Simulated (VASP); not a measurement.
Input of a VASP 6.6.1 run:

File POSCAR:

```
BeB15N15
1.0
   -3.6241103844      3.6241103844     -3.6241103844
    3.6241103844      3.6241103844      3.6241103844
    3.6241103844     -3.6241103844     -3.6241103844
B Be N
15 1 15
Direct
   -0.0019083987     -0.0030621174     -0.0124004695
    0.0032538634      0.2486770424      0.7498202438
    0.0032475835      0.4996852143      0.4988008685
   -0.0018947747      0.7374158856      0.2470735525
    0.2498451508      0.0020942500      0.7498345882
    0.2498368072      0.4996837681      0.2522153472
    0.2485060714      0.7489845438     -0.0008922010
    0.5008681592      0.0020907627      0.4988081226
    0.5008564627      0.2486742440      0.2522163318
    0.4975378127      0.4963822092     -0.0015062124
    0.4975378334      0.7483527213      0.7465028832
    0.7386387501     -0.0030547748      0.2470578619
    0.7501461228      0.2473358422     -0.0008880837
    0.7495224927      0.4963761236      0.7465009450
    0.7501437877      0.7489831752      0.4974714554
    0.2465866384      0.2454253916      0.4955515040
   -0.0012326158      0.2472867307      0.0020341022
    0.0026608619      0.5000828201      0.7502063908
   -0.0012267651      0.7519152928      0.4974189768
    0.2484473608     -0.0023928416      0.0020466607
    0.2482775362      0.2471113044      0.7593370728
    0.2482731948      0.5091987541      0.4972393777
    0.2484518788      0.7519136201      0.2477349224
    0.5012433779      0.0014972025      0.7502083756
    0.5103667530      0.2471059843      0.4972378646
    0.5012423787      0.5000825676      0.2516289654
    0.5020293532      0.7495756287     -0.0002993429
    0.7530822832     -0.0023916728      0.4974144111
    0.7530665066      0.2472907963      0.2477325697
    0.7507382618      0.5008684911     -0.0002955903
    0.7507325222      0.7495690765      0.7509922004
```

INCAR.step1

```
PREC = Accurate
ENCUT = 580
ISMEAR = -1
SIGMA = 0.01
LREAL = Auto
LASPH = True
NELM = 120
NBANDS = 82
GGA = PE
ALGO = Normal
EDIFF = 1E-5
LWAVE = True
LCHARG = False
GGA_COMPAT = False
```

INCAR.step2

```
PREC = Accurate
ENCUT = 580
EDIFF = 1E-6
ISMEAR = -1
SIGMA = 0.01
LREAL = Auto
LASPH = True
NELM = 120
ALGO = Normal
ISIF = 2
LWAVE = False
LCHARG = True
METAGGA = R2SCAN
LMIXTAU = True
LELF = True
LVHAR = True
NBANDS = 82
ISTART = 1
GGA_COMPAT = False
```

File KPOINTS:

```
Automatic mesh
0
Gamma
  1 1 1
  0.25 0.25 0.25
```

Potentials or basis: VASP PAW PBE potentials, release 64 (B, Be, N).

The run is started by

```bash
$ cat potpaw_PBE.64/B/POTCAR potpaw_PBE.64/Be/POTCAR potpaw_PBE.64/N/POTCAR > POTCAR
$ cp INCAR.step1 INCAR
$ mpirun -np 1 vasp_std > vasp.out
$ cp INCAR.step2 INCAR
$ mpirun -np 1 vasp_std > vasp.out
```

(1) Estimate the pressure.

(2) What does it give for the largest force?

(3) What does it give for the band gap on the k mesh?

## Answers

(1) -2.2 GPa.

(2) 0.173 eV/Å.

(3) 5.25 eV.

Caveat: the k points lie up to 1.23 Å⁻¹ apart; the PAW data sets were made with another functional, which shifts forces and pressure a little.

Time and hardware: the r2SCAN single point behind this (31 atoms in its input) took 5.3 min of wall time on one MPI rank of Intel Xeon (Emerald Rapids). The host was shared with other jobs.
